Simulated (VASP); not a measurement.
# K3Zn2 (P6/mmm) in VASP: notebook, part 2 of 2

VASP 6.6.1.

## Step 4: Relaxation of cell and atoms, PBE

INCAR

```
PREC = Accurate
ENCUT = 600
EDIFF = 1E-7
ISMEAR = 0
SIGMA = 0.1
LREAL = False
LASPH = True
NELM = 60
ALGO = Fast
ISIF = 3
LWAVE = False
LCHARG = False
GGA = PE
IBRION = 2
NSW = 90
EDIFFG = -0.04
```

KPOINTS

```
regular mesh
0
Gamma
  6 6 4
```

POSCAR

```
K3Zn2
1.0
    5.6245610900      0.0000000000      0.0000000000
   -2.8122805500      4.8710127900      0.0000000000
    0.0000000000      0.0000000000      5.1015273500
K Zn
3 2
Direct
    0.5000000000      0.0000000000      0.5000000000
    0.0000000000      0.5000000000      0.5000000000
    0.5000000000      0.5000000000      0.5000000000
    0.0000000000      0.0000000000      0.6989710500
    0.0000000000      0.0000000000      0.3010289500
```

Potentials or basis: VASP PAW PBE potentials, release 64 (K_sv, Zn).

Started as:

```
$ cat potpaw_PBE.64/K_sv/POTCAR potpaw_PBE.64/Zn/POTCAR > POTCAR
$ mpirun -np 1 vasp_std > vasp.out
```

OUTCAR:

```text
PREC = Accurate
   ENCUT = 600
   EDIFF = 1E-7
   ISMEAR = 0
   LREAL = False
   LASPH = True
   NELM = 60
   ISIF = 3
   GGA = PE
   IBRION = 2
   NSW = 90
   EDIFFG = -0.04

 ion  position               nearest neighbor table
   1  0.500  0.000  0.500-   2 2.81   2 2.81   3 2.81   3 2.81   4 2.99   4 2.99   5 2.99   5 2.99

   2  0.000  0.500  0.500-   1 2.81   1 2.81   3 2.81   3 2.81   4 2.99   5 2.99   4 2.99   5 2.99

   3  0.500  0.500  0.500-   2 2.81   2 2.81   1 2.81   1 2.81   4 2.99   5 2.99   4 2.99   5 2.99

   4  0.000  0.000  0.699-   5 2.03   3 2.99   3 2.99   1 2.99   1 2.99   2 2.99   2 2.99
   5  0.000  0.000  0.301-   4 2.03   3 2.99   3 2.99   1 2.99   1 2.99   2 2.99   2 2.99

  LATTYP: Found a hexagonal cell.
 ALAT       =     5.6245610900
 C/A-ratio  =     0.9070089681

  Lattice vectors:
[... 311 lines left out ...]
      4     -15.9736      2.00000
      5     -15.8229      2.00000
      6     -15.8229      2.00000
[... 682 lines left out ...]
     29       1.8921      0.00000
     30       1.8926      0.00000

[... ionic steps 4 to 20 ...]

--------------------------------------- Ionic step       21  -------------------------------------------

 number of electron      51.0000015 magnetization

------------------------ aborting loop because EDIFF is reached ----------------------------------------
[... 73 lines left out ...]
--------------------------------------- Ionic step       23  -------------------------------------------

 number of electron      50.9999916 magnetization

 Free energy of the ion-electron system (eV)
  ---------------------------------------------------
  ext. energy  EPLUGINS =         0.00000000
  ---------------------------------------------------
  free energy    TOTEN  =        -4.29818065 eV

  energy without entropy =       -4.28003886  energy(sigma->0) =       -4.28910976

 E-fermi :   0.2814     XC(G=0):  -6.5246

 val. band max:        0.2617997502   @ k =   0.3333   0.0000   0.5000
 cond. band min:       0.3020467414   @ k =   0.1667   0.1667   0.0000
 fundamental gap:      0.0402469912
 Fermi energy:         0.2813940991

 k-point     1 :       0.0000    0.0000    0.0000
  band No.  band energies     occupation
      1     -32.0534      2.00000
      2     -32.0292      2.00000
      3     -32.0292      2.00000
      4     -15.7837      2.00000
      5     -15.5838      2.00000
      6     -15.5838      2.00000
[... 714 lines left out ...]
  FREE ENERGIE OF THE ION-ELECTRON SYSTEM (eV)
  ---------------------------------------------------
  free  energy   TOTEN  =        -4.2981806549 eV

  energy  without entropy=       -4.2800388629  energy(sigma->0) =       -4.28910976

 reached required accuracy - stopping structural energy minimisation
```

Run time: 57 min. Hardware: 1 thread of AMD EPYC 9R45 (Zen 5), shared host; peak memory 0.34 GiB.

Results:

```
Free energy                           : -4.2982 eV
Relaxed volume                        : 48.91 Å³/atom
Relaxed cell                          : a = 7.739 Å, b = 7.739 Å, c = 4.715 Å, α = 90.00°, β = 90.00°, γ = 120.00°
Space group after relaxing (to 0.1 Å) : P6/mmm (No. 191)
Energy gained by relaxing             : 1122.2 meV/atom
Ionic steps                           : 23
Pressure after relaxing               : 0.0 GPa
Largest force after relaxing          : 0.019 eV/Å
Band gap on the k mesh                : zero (an odd number of electrons rules out a gap without spin polarisation)
```

Forces in eV/Å, atoms in the order of the input:
```
K    0.000  0.000  0.000
K    0.000  0.000  0.000
K    0.000  0.000  0.000
Zn   0.000  0.000  0.019
Zn   0.000  0.000 -0.019
```

Step by step:
```tsv
step	energy change (eV)	largest force (eV/Å)	pressure (GPa)	volume (Å³)
1	0.0000	6.0938	16.37	139.77
2	-4.3047	0.0207	2.11	205.46
3	-4.4830	0.2242	1.44	218.63
4	-4.6211	0.7256	0.67	246.57
5	-4.6192	0.8481	0.58	252.54
6	-4.7499	0.6589	0.32	261.36
7	-4.9588	0.2676	-0.27	288.24
8	-4.9837	0.1278	-0.59	298.15
9	-5.2724	0.1364	-1.09	285.98
10	-4.0559	8.9779	3.17	246.45
11	-5.3905	0.1966	-1.00	280.83
12	-5.4267	2.0169	-0.03	264.07
13	-5.4900	0.7188	-0.70	273.33
14	-5.4971	0.9493	-0.58	271.13
15	-5.5435	1.0737	0.00	257.91
16	-5.5450	1.0662	-0.09	259.70
17	-5.5925	0.2030	-0.07	255.50
18	-5.5937	0.0319	-0.08	256.05
19	-5.6001	0.0166	-0.13	255.19
20	-5.6048	0.0167	-0.24	252.80
21	-5.6054	0.0092	-0.21	253.42
22	-5.6088	0.0124	-0.13	249.98
23	-5.6108	0.0191	0.00	244.55
```

Final structure:
```yaml
crystal:
  lattice:
    - [7.73882, 0.00000, 0.00000]
    - [-3.86941, 6.70201, 0.00000]
    - [0.00000, 0.00000, 4.71502]
  atoms:
    - { symbol: K, position: [0.50000, 0.00000, 0.50000] }
    - { symbol: K, position: [0.00000, 0.50000, 0.50000] }
    - { symbol: K, position: [0.50000, 0.50000, 0.50000] }
    - { symbol: Zn, position: [0.00000, 0.00000, 0.74964] }
    - { symbol: Zn, position: [0.00000, 0.00000, 0.25036] }
```

Caveat: the volume moved by over 15 % at a fixed basis, so the end points are rough.

## Step 5: Single point, PBE

This run uses another cell than the first one, of 49.34 Å³/atom.

INCAR

```
SYSTEM = K3Zn2
PREC = Accurate ; ENCUT = 520
EDIFF = 1E-6 ; ISMEAR = 0
SIGMA = 0.1 ; LREAL = .FALSE.
LASPH = .TRUE. ; NELM = 60
ALGO = Fast ; ISIF = 2
LWAVE = .FALSE. ; LCHARG = .FALSE.
GGA = PE ; NBANDS = 34
```

KPOINTS

```
Automatic mesh
0
G
  6 6 8
  0 0 0
```

POSCAR

```
K3Zn2
1.0
    7.7032422078      0.0000000000      0.0000000000
   -3.8516211039      6.6712034435      0.0000000000
    0.0000000000      0.0000000000      4.8003994932
K Zn
3 2
Direct
    0.5000000000      0.0000000000      0.5000000000
    0.0000000000      0.5000000000      0.5000000000
    0.5000000000      0.5000000000      0.5000000000
    0.0000000000      0.0000000000      0.7507923498
    0.0000000000      0.0000000000      0.2492076502
```

Potentials or basis: VASP PAW PBE potentials, release 64 (K_sv, Zn).

Started as:

```
$ cat potpaw_PBE.64/K_sv/POTCAR potpaw_PBE.64/Zn/POTCAR > POTCAR
$ mpirun -np 1 vasp_std > vasp.out
```

OUTCAR:

```text
SYSTEM = K3Zn2
   PREC = Accurate
   ENCUT = 520
   EDIFF = 1E-6
   ISMEAR = 0
   LREAL = .FALSE.
   LASPH = .TRUE.
   NELM = 60
   ISIF = 2
   GGA = PE

 ion  position               nearest neighbor table
   1  0.500  0.000  0.500-
   2  0.000  0.500  0.500-
   3  0.500  0.500  0.500-
   4  0.000  0.000  0.751-   5 2.39   5 2.41
   5  0.000  0.000  0.249-   4 2.39   4 2.41

  LATTYP: Found a hexagonal cell.
 ALAT       =     7.7032422078
 C/A-ratio  =     0.6231661116

  Lattice vectors:

 A1 = (   7.7032422078,   0.0000000000,   0.0000000000)
 A2 = (  -3.8516211039,   6.6712034435,   0.0000000000)
 A3 = (   0.0000000000,   0.0000000000,   4.8003994932)

Analysis of symmetry for initial positions (statically):
=====================================================================
 Subroutine PRICEL returns:
 Original cell was already a primitive cell.

 Routine SETGRP: Setting up the symmetry group for a
 hexagonal supercell.

 Subroutine GETGRP returns: Found 24 space group operations
 (whereof 24 operations were pure point group operations)
 out of a pool of 24 trial point group operations.

The static configuration has the point symmetry D_6h.

Analysis of symmetry for dynamics (positions and initial velocities):
=====================================================================
 Subroutine PRICEL returns:
 Original cell was already a primitive cell.

 Routine SETGRP: Setting up the symmetry group for a
 hexagonal supercell.

 Subroutine GETGRP returns: Found 24 space group operations
 (whereof 24 operations were pure point group operations)
 out of a pool of 24 trial point group operations.

The dynamic configuration has the point symmetry D_6h.

 Subroutine INISYM returns: Found 24 space group operations
 (whereof 24 operations are pure point group operations),
 and found     1 'primitive' translations

----------------------------------------------------------------------------------------

                                     Primitive cell

  volume of cell :     246.6920

  direct lattice vectors                    reciprocal lattice vectors
     7.703242208  0.000000000  0.000000000     0.129815469  0.074948996  0.000000000
    -3.851621104  6.671203443  0.000000000     0.000000000  0.149897992  0.000000000
     0.000000000  0.000000000  4.800399493     0.000000000  0.000000000  0.208315996

  length of vectors
     7.703242208  7.703242208  4.800399493     0.149897992  0.149897992  0.208315996

  position of ions in fractional coordinates (direct lattice)
     0.500000000  0.000000000  0.500000000
     0.000000000  0.500000000  0.500000000
     0.500000000  0.500000000  0.500000000
     0.000000000  0.000000000  0.750792350
     0.000000000  0.000000000  0.249207650

  ion indices of the primitive-cell ions
   primitive index   ion index
                 1           1
                 2           2
                 3           3
                 4           4
                 5           5

----------------------------------------------------------------------------------------

 KPOINTS: Automatic mesh

Automatic generation of k-mesh.
 Grid dimensions read from file:
 generate k-points for:    6    6    8

 Generating k-lattice:

  Cartesian coordinates                     Fractional coordinates (reciprocal lattice)
     0.021635911  0.012491499  0.000000000     0.166666667  0.000000000  0.000000000
     0.000000000  0.024982999  0.000000000     0.000000000  0.166666667  0.000000000
     0.000000000  0.000000000  0.026039499     0.000000000  0.000000000  0.125000000

  Length of vectors
     0.024982999  0.024982999  0.026039499

  Shift w.r.t. Gamma in fractional coordinates (k-lattice)
     0.000000000  0.000000000  0.000000000

 Subroutine IBZKPT returns following result:
 ===========================================

 Found     35 irreducible k-points:

 Following reciprocal coordinates:
            Coordinates               Weight
  0.000000  0.000000  0.000000      1.000000
  0.166667 -0.000000  0.000000      6.000000
  0.333333 -0.000000  0.000000      6.000000
  0.500000 -0.000000  0.000000      3.000000
  0.166667  0.166667  0.000000      6.000000
  0.333333  0.166667  0.000000     12.000000
[... 16 lines left out ...]
  0.166667 -0.000000  0.375000     12.000000
  0.333333 -0.000000  0.375000     12.000000
 [... further k-points ...]
   k-points           NKPTS =     35   k-points in BZ     NKDIM =     35   number of bands    NBANDS=     34
   number of dos      NEDOS =    301   number of ions     NIONS =      5
   total plane-waves  NPLWV = 129600
   dimension x,y,z NGX =    60 NGY =   60 NGZ =   36
   dimension x,y,z NGXF=   120 NGYF=  120 NGZF=   72
   ions per type =               3   2
   NGX,Y,Z   is equivalent  to a cutoff of  12.95, 12.95, 12.47 a.u.
   NGXF,Y,Z  is equivalent  to a cutoff of  25.90, 25.90, 24.93 a.u.
 SYSTEM =  K3Zn2
   PREC   = accura    normal or accurate (medium, high low for compatibility)
   ISTART =      0    job   : 0-new  1-cont  2-samecut
   ICHARG =      2    charge: 1-file 2-atom 10-const
   ISPIN  =      1    spin polarized calculation?
   LNONCOLLINEAR =      F non collinear calculations
   LSORBIT =      F    spin-orbit coupling
   LASPH  =      T    aspherical Exc in radial PAW
   ENCUT  =  520.0 eV  38.22 Ry    6.18 a.u.  14.32 14.32  8.93*2*pi/ulx,y,z
   NELM   =     60;   NELMIN=  2; NELMDL= -5     # of ELM steps
   EDIFF  = 0.1E-05   stopping-criterion for ELM
   LREAL  =      F    real-space projection
   EDIFFG = 0.1E-04   stopping-criterion for IOM
   NSW    =      0    number of steps for IOM
   IBRION =     -1    ionic relax: 0-MD 1-quasi-New 2-CG
   NFREE  =      0    steps in history (QN), initial steepest desc. (CG)
   ISIF   =      2    stress and relaxation
   ISYM   =      2    0-nonsym 1-usesym 2-fastsym
   POTIM  = 0.5000    time-step for ionic-motion
   TEBEG  =    0.0;   TEEND  =   0.0 temperature during run
   PSTRESS=    0.0 pullay stress
   NELECT =      51.0000    total number of electrons
   NUPDOWN=      -1.0000    fix difference up-down
   EMIN   =  10.00;   EMAX   =-10.00  energy-range for DOS
   EFERMI =   0.00;   METHOD = LEGACY
   ISMEAR =     0;   SIGMA  =   0.10  broadening in eV -4-tet -1-fermi 0-gaus
   EFERMI_NEDOS =   21; number of points for ismear=-14 and -15
   IALGO  =     68    algorithm
   IMIX   =      4    mixing-type and parameters
     AMIX     =   0.40;   BMIX     =  1.00
     AMIX_MAG =   1.60;   BMIX_MAG =  1.00
  volume/ion in A,a.u.               =      49.34       332.95
  Fermi-wavevector in a.u.,A,eV,Ry     =   0.968010  1.829274 12.749249  0.937043
  Thomas-Fermi vector in A             =   2.097944
   LORBIT       =      0    0 simple, 1 ext, 2 COOP (PROOUT), +10 PAW based schemes
   GGA     = PE    functional components
   LHFCALC =     F    Hartree Fock is set to
   AEXX    =    0.0000 exact exchange contribution
   IVDW    =     0    specifies the selected vdW correction
   LEPSILON=     F    determine dielectric tensor
   LRPA    =     F    only Hartree local field effects (RPA)
 non-spin polarized calculation
 RMM-DIIS sequential band-by-band and
 Gauss-broadening in eV      SIGMA  =   0.10
  energy-cutoff  :      520.00
  volume of cell :      246.69
 maximum number of plane-waves:      6672
 NGX is ok and might be reduce to    60

 number of electron      51.0000047 magnetization

 Free energy of the ion-electron system (eV)
  ---------------------------------------------------
  ext. energy  EPLUGINS =         0.00000000
  ---------------------------------------------------
  free energy    TOTEN  =        -4.31699029 eV

  energy without entropy =       -4.29950886  energy(sigma->0) =       -4.30824957

 E-fermi :   0.1295     XC(G=0):  -6.4942

 val. band max:        0.0999135755   @ k =   0.5000  -0.0000   0.1250
 cond. band min:       0.1340149426   @ k =   0.3333   0.1667   0.3750
 fundamental gap:      0.0341013671
 Fermi energy:         0.1295147106

 k-point     1 :       0.0000    0.0000    0.0000
  band No.  band energies     occupation
      1     -32.1307      2.00000
      2     -32.1052      2.00000
      3     -32.1052      2.00000
      4     -15.8674      2.00000
      5     -15.6653      2.00000
      6     -15.6653      2.00000
[... 877 lines left out ...]
     33       3.1453      0.00000
     34       3.4748      0.00000

 [... further k-points ...]

------------------------ aborting loop because EDIFF is reached ----------------------------------------

  FORCE on cell =-STRESS in cart. coord.  units (eV):
  Direction    XX          YY          ZZ          XY          YZ          ZX
  --------------------------------------------------------------------------------------
  -------------------------------------------------------------------------------------
  Total        0.0396059      0.0396059      0.1091053      0.0000000     -0.0000000      0.0000000
  in kB        0.2572261      0.2572261      0.7086006      0.0000000     -0.0000000      0.0000000
  external PRESSURE =       0.4076843 kB  Pullay stress =       0.0000000 kB

 VOLUME and BASIS-vectors are now :
 -----------------------------------------------------------------------------
  energy-cutoff  :      520.00
  volume of cell :      246.69
      direct lattice vectors                 reciprocal lattice vectors
     7.703242208  0.000000000  0.000000000     0.129815469  0.074948996  0.000000000
    -3.851621104  6.671203443  0.000000000     0.000000000  0.149897992  0.000000000
     0.000000000  0.000000000  4.800399493     0.000000000  0.000000000  0.208315996

 POSITION                                       TOTAL-FORCE (eV/Angst)
 -----------------------------------------------------------------------------------
      3.85162      0.00000      2.40020         0.000000      0.000000      0.000000
     -1.92581      3.33560      2.40020         0.000000      0.000000      0.000000
      1.92581      3.33560      2.40020         0.000000      0.000000      0.000000
      0.00000      0.00000      3.60410         0.000000      0.000000     -0.009703
      0.00000      0.00000      1.19630        -0.000000     -0.000000      0.009703
 -----------------------------------------------------------------------------------
    total drift:                               -0.000000     -0.000000      0.000000

  FREE ENERGIE OF THE ION-ELECTRON SYSTEM (eV)
  ---------------------------------------------------
  free  energy   TOTEN  =        -4.3169902907 eV

  energy  without entropy=       -4.2995088565  energy(sigma->0) =       -4.30824957
```

stdout:

```text
POSCAR found type information on POSCAR K Zn
 POSCAR found :  2 types and       5 ions
 scaLAPACK will be used
 LDA part: xc-table for (Slater+PW92), standard interpolation
 POSCAR, INCAR and KPOINTS ok, starting setup
 FFT: planning ... GRIDC
 FFT: planning ... GRID_SOFT
 FFT: planning ... GRID
 WAVECAR not read
 entering main loop
WARNING in EDDRMM: call to ZHEGV failed, returncode =   6  3     13
WARNING in EDDRMM: call to ZHEGV failed, returncode =   6  3     13
WARNING in EDDRMM: call to ZHEGV failed, returncode =   6  3     22
WARNING in EDDRMM: call to ZHEGV failed, returncode =   8  4     30
WARNING in EDDRMM: call to ZHEGV failed, returncode =   8  4     32
```

Wall time 5 min (1 thread of AMD EPYC 9R45 (Zen 5), shared host); peak memory 0.46 GiB.

What came out:

```yaml
Free_energy: -4.3170 eV
Pressure: 0.0 GPa
Largest_force: 0.010 eV/Å
Band_gap_on_the_k_mesh: zero (an odd number of electrons rules out a gap without spin polarisation)
```

Forces on the atoms (eV/Å):
```
K    0.000  0.000  0.000
K    0.000  0.000  0.000
K    0.000  0.000  0.000
Zn   0.000  0.000 -0.010
Zn   0.000  0.000  0.010
```

## Step 6: The runs side by side

```tsv
task	cell	k mesh	cutoff (eV)	gap on the mesh (eV)	pressure (GPa)	largest force (eV/Å)
single point	a = 5.625, b = 5.625, c = 5.102 Å, angles 90.0, 90.0, 120.0°, 5 atoms, atomic positions A	6 × 6 × 4	520	none	16.4	6.09
single point	a = 7.701, b = 7.701, c = 4.707 Å, angles 90.0, 90.0, 120.0°, 5 atoms, atomic positions B	6 × 6 × 4	520	none	0.1	0.03
relaxation of cell and atoms	relaxed from a = 5.625, b = 5.625, c = 5.102 Å, angles 90.0, 90.0, 120.0°, 5 atoms, atomic positions A	6 × 6 × 4	600	none	0.0	0.02
single point	a = 7.703, b = 7.703, c = 4.800 Å, angles 90.0, 90.0, 120.0°, 5 atoms, atomic positions C	6 × 6 × 8	520	none	0.0	0.01
```

Alike in all rows: level PBE; potentials or basis VASP PAW PBE potentials, release 64 (K_sv, Zn); no spin polarisation; smearing gaussian 0.1 eV.

Caveats: the stress differs along the axes, from 10 to 20 GPa (at least some runs); forces of over 1 eV/Å act on the atoms, so gaps and moduli don't describe the material at rest (at least some runs); the volume moved by over 15 % at a fixed basis, so the end points are rough (at least some runs).

Total energies depend on the potentials used, so only differences within one code and one set of settings carry meaning.

The gap in the log of VASP goes by the Fermi energy; the results here count the filled bands.